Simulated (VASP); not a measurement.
# SiO2 (P1) in VASP: notebook

The runs below take SiO2 through single point, with HSE06.

Everything below comes from runs of VASP 6.6.1. Logs are shortened: lines on timing, memory, paths and dates and some standing lists are left out, and cuts for length are marked.

## (1) The cell of the first run

The typed cell holds 24 atoms: a = 10.127 Å, b = 5.063 Å, c = 10.127 Å, α = 121.42°, β = 121.42°, γ = 87.56°.

## (2) Single point, HSE06

Input file POSCAR:

```
SiO2
1.0
   -4.9545800000      4.9545800000      7.3113420000
    2.4772900000     -2.4772900000      3.6556710000
    4.9545800000      4.9545800000     -7.3113420000
Si O
8 16
Direct
    0.0092360000     -0.0052360000      0.0015600000
    0.3755790000      0.2565980000      0.2444620000
   -0.0029360000      0.0021200000      0.5009080000
    0.3752090000      0.2432500000      0.7507570000
    0.5055330000     -0.0087430000     -0.0008420000
    0.8664400000      0.2511280000      0.2430470000
    0.4950300000      0.0129940000      0.5035480000
    0.8724120000      0.2338140000      0.7463330000
    0.1858620000      0.2158500000      0.1691480000
    0.4825600000      0.6209520000      0.4222600000
    0.3855260000      0.1283340000      0.0744440000
    0.4248690000      0.0376200000      0.3250590000
    0.1814270000      0.2331890000      0.6683940000
    0.4850770000      0.6251510000      0.9242580000
    0.3881330000      0.1288150000      0.5622500000
    0.4365760000      0.0259270000      0.8243810000
    0.6807520000      0.2394610000      0.1756680000
    0.9853380000      0.6253150000      0.4171350000
    0.8843930000      0.1273320000      0.0676380000
    0.9380630000      0.0133050000      0.3265680000
    0.6867520000      0.2127870000      0.6740100000
    0.9893380000      0.6235170000      0.9211310000
    0.8917200000      0.1215870000      0.5794930000
    0.9357030000      0.0401380000      0.8249700000
```

Input file INCAR.step1:

```
ALGO = Normal ; EDIFF = 1E-5
ENCUT = 520 ; GGA = PE
GGA_COMPAT = F ; ISIF = 2
ISMEAR = 0 ; LASPH = T
LREAL = F ; LWAVE = T
NBANDS = 82 ; NELM = 120
PREC = Accurate ; SIGMA = 0.01
```

Input file INCAR.step2:

```
ALGO = Normal ; EDIFF = 1E-6
ENCUT = 520 ; GGA = PE
GGA_COMPAT = F ; HFSCREEN = 0.2079
ISIF = 2 ; ISMEAR = 0
ISTART = 1 ; LASPH = T
LCHARG = T ; LELF = T
LHFCALC = T ; LREAL = F
LVHAR = T ; LWAVE = F
NBANDS = 82 ; NELM = 120
PREC = Accurate ; PRECFOCK = Fast
SIGMA = 0.01
```

Input file KPOINTS:

```
k-points
0
Gamma
  1 1 1
```

Potentials or basis: VASP PAW PBE potentials, release 64 (Si, O).

Run with:

```
$ cat potpaw_PBE.64/Si/POTCAR potpaw_PBE.64/O/POTCAR > POTCAR
$ cp INCAR.step1 INCAR
$ mpirun -np 1 vasp_gam > vasp.out
$ cp INCAR.step2 INCAR
$ mpirun -np 1 vasp_gam > vasp.out
```

OUTCAR:

```text
EDIFF = 1E-6
   ENCUT = 520
   GGA = PE
   HFSCREEN = 0.2079
   ISIF = 2
   ISMEAR = 0
   ISTART = 1
   LASPH = T
   LHFCALC = T
   LREAL = F
   NELM = 120
   PREC = Accurate
   PRECFOCK = Fast

 ion  position               nearest neighbor table
   1  0.009  0.995  0.002-   9 1.54  22 1.58  24 1.68  19 1.68   2 3.01   8 3.07   8 3.13
   2  0.376  0.257  0.244-  11 1.55  10 1.58  12 1.62   9 1.63   1 3.01   5 3.08   7 3.10   7 3.13

   3  0.997  0.002  0.501-  23 1.57  20 1.57  13 1.60  18 1.61   8 3.04   6 3.08   4 3.10   6 3.14

   4  0.375  0.243  0.751-  16 1.57  14 1.63  13 1.68  15 1.76   7 3.02   5 3.07   5 3.07   3 3.10

   5  0.506  0.991  0.999-  14 1.57  17 1.57  16 1.64  11 1.70   6 2.97   4 3.07   4 3.07   2 3.08

   6  0.866  0.251  0.243-  17 1.62  18 1.63  19 1.66  20 1.74   5 2.97   3 3.08   3 3.14
   7  0.495  0.013  0.504-  15 1.46  21 1.62  12 1.64  10 1.69   4 3.02   8 3.10   2 3.10   2 3.13

   8  0.872  0.234  0.746-  24 1.50  23 1.60  21 1.61  22 1.67   3 3.04   1 3.07   7 3.10   1 3.13

   9  0.186  0.216  0.169-   1 1.54   2 1.63
  10  0.483  0.621  0.422-   2 1.58   7 1.69
  11  0.386  0.128  0.074-   2 1.55   5 1.70
  12  0.425  0.038  0.325-   2 1.62   7 1.64
  13  0.181  0.233  0.668-   3 1.60   4 1.68
  14  0.485  0.625  0.924-   5 1.57   4 1.63
[... 8 lines left out ...]
  23  0.892  0.122  0.579-   3 1.57   8 1.60
  24  0.936  0.040  0.825-   8 1.50   1 1.68

  LATTYP: Found a base centered monoclinic cell.
 ALAT       =    10.1267688723
 B/A-ratio  =     1.3838242622
 C/A-ratio  =     0.5000000000
 COS(beta)  =    -0.0425152056

  Lattice vectors:

 A1 = (  -2.4772900000,  -7.4318700000,  -3.6556710000)
 A2 = (   7.4318700000,   2.4772900000,  -3.6556710000)
 A3 = (   2.4772900000,  -2.4772900000,   3.6556710000)

Analysis of symmetry for initial positions (statically):
=====================================================================
 Subroutine PRICEL returns:
 Original cell was already a primitive cell.

 Routine SETGRP: Setting up the symmetry group for a
 base centered monoclinic supercell.

 Subroutine GETGRP returns: Found  1 space group operations
 (whereof  1 operations were pure point group operations)
 out of a pool of  4 trial point group operations.

The static configuration has the point symmetry C_1 .

Analysis of symmetry for dynamics (positions and initial velocities):
=====================================================================
 Subroutine PRICEL returns:
 Original cell was already a primitive cell.

 Routine SETGRP: Setting up the symmetry group for a
 base centered monoclinic supercell.

 Subroutine GETGRP returns: Found  1 space group operations
 (whereof  1 operations were pure point group operations)
 out of a pool of  4 trial point group operations.

The dynamic configuration has the point symmetry C_1 .

 Subroutine INISYM returns: Found  1 space group operations
 (whereof  1 operations are pure point group operations),
 and found     1 'primitive' translations

----------------------------------------------------------------------------------------

                                     Primitive cell

  volume of cell :     358.9556

  direct lattice vectors                    reciprocal lattice vectors
    -4.954580000  4.954580000  7.311342000     0.000000000  0.100916728  0.068386898
     2.477290000 -2.477290000  3.655671000     0.201833455  0.000000000  0.136773796
     4.954580000  4.954580000 -7.311342000     0.100916728  0.100916728  0.000000000

  length of vectors
    10.126768872  5.063384436 10.126768872     0.121905511  0.243811023  0.142717805

  position of ions in fractional coordinates (direct lattice)
     0.009236000  0.994764000  0.001560000
     0.375579000  0.256598000  0.244462000
     0.997064000  0.002120000  0.500908000
     0.375209000  0.243250000  0.750757000
     0.505533000  0.991257000  0.999158000
     0.866440000  0.251128000  0.243047000
[... 16 lines left out ...]
     0.891720000  0.121587000  0.579493000
     0.935703000  0.040138000  0.824970000

  ion indices of the primitive-cell ions
   primitive index   ion index
                 1           1
                 2           2
                 3           3
                 4           4
                 5           5
                 6           6
[... 16 lines left out ...]
                23          23
                24          24

----------------------------------------------------------------------------------------

 KPOINTS: k-points

Automatic generation of k-mesh.
 Grid dimensions read from file:
 generate k-points for:    1    1    1

 Generating k-lattice:

  Cartesian coordinates                     Fractional coordinates (reciprocal lattice)
     0.000000000  0.100916728  0.068386898     1.000000000  0.000000000  0.000000000
     0.201833455  0.000000000  0.136773796     0.000000000  1.000000000  0.000000000
     0.100916728  0.100916728  0.000000000     0.000000000  0.000000000  1.000000000

  Length of vectors
     0.121905511  0.243811023  0.142717805

  Shift w.r.t. Gamma in fractional coordinates (k-lattice)
     0.000000000  0.000000000  0.000000000

 Subroutine IBZKPT returns following result:
 ===========================================

 Found      1 irreducible k-points:

 Following reciprocal coordinates:
            Coordinates               Weight
  0.000000  0.000000  0.000000      1.000000
   k-points           NKPTS =      1   k-points in BZ     NKDIM =      1   number of bands    NBANDS=     82
   number of dos      NEDOS =    301   number of ions     NIONS =     24
   total plane-waves  NPLWV = 256000
   dimension x,y,z NGX =    80 NGY =   40 NGZ =   80
   dimension x,y,z NGXF=   160 NGYF=   80 NGZF=  160
   ions per type =               8  16
   NGX,Y,Z   is equivalent  to a cutoff of  13.13, 13.13, 13.13 a.u.
   NGXF,Y,Z  is equivalent  to a cutoff of  26.27, 26.27, 26.27 a.u.
 SYSTEM =  unknown system
   PREC   = accura    normal or accurate (medium, high low for compatibility)
   ISTART =      1    job   : 0-new  1-cont  2-samecut
   ICHARG =      0    charge: 1-file 2-atom 10-const
   ISPIN  =      1    spin polarized calculation?
   LNONCOLLINEAR =      F non collinear calculations
   LSORBIT =      F    spin-orbit coupling
   LASPH  =      T    aspherical Exc in radial PAW
   ENCUT  =  520.0 eV  38.22 Ry    6.18 a.u.  18.83  9.41 18.83*2*pi/ulx,y,z
   NELM   =    120;   NELMIN=  2; NELMDL=  0     # of ELM steps
   EDIFF  = 0.1E-05   stopping-criterion for ELM
   LREAL  =      F    real-space projection
   EDIFFG = 0.1E-04   stopping-criterion for IOM
   NSW    =      0    number of steps for IOM
   IBRION =     -1    ionic relax: 0-MD 1-quasi-New 2-CG
   NFREE  =      0    steps in history (QN), initial steepest desc. (CG)
   ISIF   =      2    stress and relaxation
   ISYM   =      3    0-nonsym 1-usesym 2-fastsym
   POTIM  = 0.5000    time-step for ionic-motion
   TEBEG  =    0.0;   TEEND  =   0.0 temperature during run
   PSTRESS=    0.0 pullay stress
   NELECT =     128.0000    total number of electrons
   NUPDOWN=      -1.0000    fix difference up-down
   EMIN   =  10.00;   EMAX   =-10.00  energy-range for DOS
   EFERMI =   0.00;   METHOD = LEGACY
   ISMEAR =     0;   SIGMA  =   0.01  broadening in eV -4-tet -1-fermi 0-gaus
   EFERMI_NEDOS =   21; number of points for ismear=-14 and -15
   IALGO  =     38    algorithm
   IMIX   =      1    mixing-type and parameters
     AMIX     =   0.40;   BMIX     =  1.00
     AMIX_MAG =   1.60;   BMIX_MAG =  1.00
  volume/ion in A,a.u.               =      14.96       100.93
  Fermi-wavevector in a.u.,A,eV,Ry     =   1.160908  2.193798 18.336680  1.347708
  Thomas-Fermi vector in A             =   2.297486
   LORBIT       =      0    0 simple, 1 ext, 2 COOP (PROOUT), +10 PAW based schemes
   GGA     = PE    functional components
   LHFCALC =     T    Hartree Fock is set to
   PRECFOCK=fast      Normal, Fast or Accurate (Low or Medium for compatibility)
   ENCUT4O =  -1.0   cutoff for four orbital integrals eV
   NKREDX  =     1    reduce k-point grid by
   NKREDY  =     1    reduce k-point grid by
   NKREDZ  =     1    reduce k-point grid by
   AEXX    =    0.2500 exact exchange contribution
   HFSCREEN=    0.2079 screening length (either q_TF or 0.3 A-1)
   HFSCREENC=   0.2079 screening length for correlation (either q_TF or 0.3 A-1)
   ENCUTFOCK=  -1.0 apply spherical cutoff to Coloumb kernel
   IVDW    =     0    specifies the selected vdW correction
   LEPSILON=     F    determine dielectric tensor
   LRPA    =     F    only Hartree local field effects (RPA)
 non-spin polarized calculation
 Gauss-broadening in eV      SIGMA  =   0.01
  energy-cutoff  :      520.00
  volume of cell :      358.96
 maximum number of plane-waves:      4830
 NGX is ok and might be reduce to    80
  NGX = 40; NGY = 20; NGZ = 40

 number of electron     128.0000004 magnetization

 Free energy of the ion-electron system (eV)
  ---------------------------------------------------
  ext. energy  EPLUGINS =         0.00000000
  ---------------------------------------------------
  free energy    TOTEN  =      -230.08985335 eV

  energy without entropy =     -230.08985335  energy(sigma->0) =     -230.08985335

 E-fermi :  -1.3749     XC(G=0):  -6.7729

 val. band max:       -1.4298197391   @ k =   0.0000   0.0000   0.0000
 cond. band min:       5.8140574766   @ k =   0.0000   0.0000   0.0000
 fundamental gap:      7.2438772157
 Fermi energy:        -1.3748647195

 k-point     1 :       0.0000    0.0000    0.0000
  band No.  band energies     occupation
      1     -22.8476      2.00000
      2     -22.1822      2.00000
      3     -22.0299      2.00000
      4     -21.7682      2.00000
      5     -21.5834      2.00000
      6     -21.2740      2.00000
[... 68 lines left out ...]
     75      10.0678      0.00000
     76      10.2420      0.00000
 [bands above 76 left out]

------------------------ aborting loop because EDIFF is reached ----------------------------------------

  FORCE on cell =-STRESS in cart. coord.  units (eV):
  Direction    XX          YY          ZZ          XY          YZ          ZX
  --------------------------------------------------------------------------------------
  -------------------------------------------------------------------------------------
  Total        2.4087451      2.8733727      3.9751170     -1.0210270      1.9327316      0.8418490
  in kB       10.7512916     12.8251293     17.7426999     -4.5572937      8.6266335      3.7575434
  external PRESSURE =      13.7730403 kB  Pullay stress =       0.0000000 kB

 VOLUME and BASIS-vectors are now :
 -----------------------------------------------------------------------------
  energy-cutoff  :      520.00
  volume of cell :      358.96
      direct lattice vectors                 reciprocal lattice vectors
    -4.954580000  4.954580000  7.311342000     0.000000000  0.100916728  0.068386898
     2.477290000 -2.477290000  3.655671000     0.201833455  0.000000000  0.136773796
     4.954580000  4.954580000 -7.311342000     0.100916728  0.100916728  0.000000000

 POSITION                                       TOTAL-FORCE (eV/Angst)
 -----------------------------------------------------------------------------------
      2.42629     -2.41083      3.69265         0.577114     -3.848617     -1.600821
     -0.01396      2.43638      1.89668         1.187344      1.082193     -2.794199
     -2.45299      7.41657      3.63532        -1.287107      0.554064     -0.087526
      2.46328      4.97609     -1.85652        -0.504469     -3.416368      1.259503
      4.90134      4.99948      0.01465         2.349249     -2.894191     -1.523695
     -2.46653      4.87493      5.47588        -1.691789      2.828836      0.592194
[... 16 lines left out ...]
     -1.24575      6.98804      2.72728         0.445025     -0.804026     -0.477455
     -0.44920      8.62396      0.95634        -1.655167      4.371802     -3.345534
 -----------------------------------------------------------------------------------
    total drift:                               -0.000136      0.000272     -0.000513

  FREE ENERGIE OF THE ION-ELECTRON SYSTEM (eV)
  ---------------------------------------------------
  free  energy   TOTEN  =      -230.0898533476 eV

  energy  without entropy=     -230.0898533476  energy(sigma->0) =     -230.08985335
```

Wall time 3.8 min (1 thread of Intel Xeon Platinum 8259CL at 2.50GHz (Skylake/Cascade Lake), shared host); peak memory 0.71 GiB.

Results:

```
Free energy   : -230.0899 eV
Pressure      : 1.4 GPa
Largest force : 10.892 eV/Å
```

Forces in eV/Å, atoms in the order of the input:
```
Si   0.577 -3.849 -1.601
Si   1.187  1.082 -2.794
Si  -1.287  0.554 -0.088
Si  -0.504 -3.416  1.260
Si   2.349 -2.894 -1.524
Si  -1.692  2.829  0.592
Si  -7.588  2.273  3.872
Si   2.630 -2.519  2.802
O    0.695  1.392  1.679
O    2.683  0.044  1.943
O   -3.292  0.058  2.247
O   -1.095  0.192  0.385
O   -0.598  2.875  1.418
O   -0.768  0.743 -0.539
O    8.583 -0.824 -6.656
O   -0.799  0.186 -0.353
O   -0.376  1.555  0.949
O    0.311  0.675 -0.975
O    0.239  0.962 -0.777
O    0.369 -4.951  2.615
O    0.055 -0.508  0.053
O   -0.467 -0.028 -0.686
O    0.445 -0.804 -0.477
O   -1.655  4.372 -3.346
```

Stress tensor (GPa, compression positive):
```
 1.08 -0.46  0.38
-0.46  1.28  0.86
 0.38  0.86  1.77
```

Caveat: the k points lie up to 1.24 Å⁻¹ apart, too coarse for converged energies, forces and pressures; the PAW data sets were made with another functional, which shifts forces and pressure a little.

## (3) Single point, HSE06

POSCAR is that of step 2.

Input file INCAR.step1:

```
SYSTEM = SiO2
PREC     = Accurate       ! precision mode
ENCUT    = 520            ! plane-wave cutoff, eV
EDIFF    = 1E-5           ! SCF threshold, eV
ISMEAR   = 0              ! smearing method
SIGMA    = 0.01           ! smearing width, eV
LREAL    = .False.        ! projectors in reciprocal space
LASPH    = .True.         ! aspherical terms in the spheres
NELM     = 120            ! most SCF steps
ALGO     = Normal         ! electronic algorithm
ISIF     = 2              ! what is computed and relaxed
LWAVE    = .True.         ! write WAVECAR
LCHARG   = .False.        ! write CHGCAR
GGA      = PE             ! functional
NBANDS   = 82             ! bands
GGA_COMPAT= .False.
```

Input file INCAR.step2:

```
SYSTEM = SiO2
PREC     = Accurate       ! precision mode
ENCUT    = 520            ! plane-wave cutoff, eV
EDIFF    = 1E-6           ! SCF threshold, eV
ISMEAR   = 0              ! smearing method
SIGMA    = 0.01           ! smearing width, eV
LREAL    = .False.        ! projectors in reciprocal space
LASPH    = .True.         ! aspherical terms in the spheres
NELM     = 120            ! most SCF steps
ALGO     = Normal         ! electronic algorithm
ISIF     = 2              ! what is computed and relaxed
LWAVE    = .False.        ! write WAVECAR
LCHARG   = .False.        ! write CHGCAR
GGA      = PE             ! functional
LHFCALC  = .True.         ! exact exchange
HFSCREEN = 0.2079         ! screening, 1/A
PRECFOCK = Fast         
ISTART   = 1            
NBANDS   = 82             ! bands
GGA_COMPAT= .False.
```

Input file KPOINTS:

```
regular mesh
0
Gamma
  1 1 1
  0 0 0
```

Potentials or basis: VASP PAW PBE potentials, release 64 (Si, O).

Run with:

```
$ cat potpaw_PBE.64/Si/POTCAR potpaw_PBE.64/O/POTCAR > POTCAR
$ cp INCAR.step1 INCAR
$ mpirun -np 1 vasp_gam > vasp.out
$ cp INCAR.step2 INCAR
$ mpirun -np 1 vasp_gam > vasp.out
```

Wall time 3.4 min (1 thread of Intel Xeon Platinum 8259CL at 2.50GHz (Skylake/Cascade Lake), shared host); peak memory 0.72 GiB.

It converged, with:

| Property | Result |
| --- | --- |
| Free energy | -230.0899 eV |
| Pressure | 1.4 GPa |
| Largest force | 10.892 eV/Å |

Forces in eV/Å, atoms in the order of the input:
```
Si   0.577 -3.849 -1.601
Si   1.187  1.082 -2.794
Si  -1.287  0.554 -0.088
Si  -0.504 -3.416  1.260
Si   2.349 -2.894 -1.524
Si  -1.692  2.829  0.592
Si  -7.588  2.273  3.872
Si   2.630 -2.519  2.802
O    0.695  1.392  1.679
O    2.683  0.044  1.943
O   -3.292  0.058  2.247
O   -1.095  0.192  0.385
O   -0.598  2.875  1.418
O   -0.768  0.743 -0.539
O    8.583 -0.824 -6.656
O   -0.799  0.186 -0.353
O   -0.376  1.555  0.949
O    0.311  0.675 -0.975
O    0.239  0.962 -0.777
O    0.369 -4.951  2.615
O    0.055 -0.508  0.053
O   -0.467 -0.028 -0.686
O    0.445 -0.804 -0.477
O   -1.655  4.372 -3.346
```

Stress tensor (GPa, compression positive):
```
 1.08 -0.46  0.38
-0.46  1.28  0.86
 0.38  0.86  1.77
```

Levels at points of the mesh, in eV from the Fermi level:
```
           k point  band 60  band 61  band 62  band 63  band 64  band 65  band 66  band 67  band 68  band 69
(0.00, 0.00, 0.00)    -0.56    -0.39    -0.17    -0.09    -0.05     7.19     9.55     9.64    10.02    10.20
```

Caveat: the k points lie up to 1.24 Å⁻¹ apart, too coarse for converged energies, forces and pressures; the PAW data sets were made with another functional, which shifts forces and pressure a little.
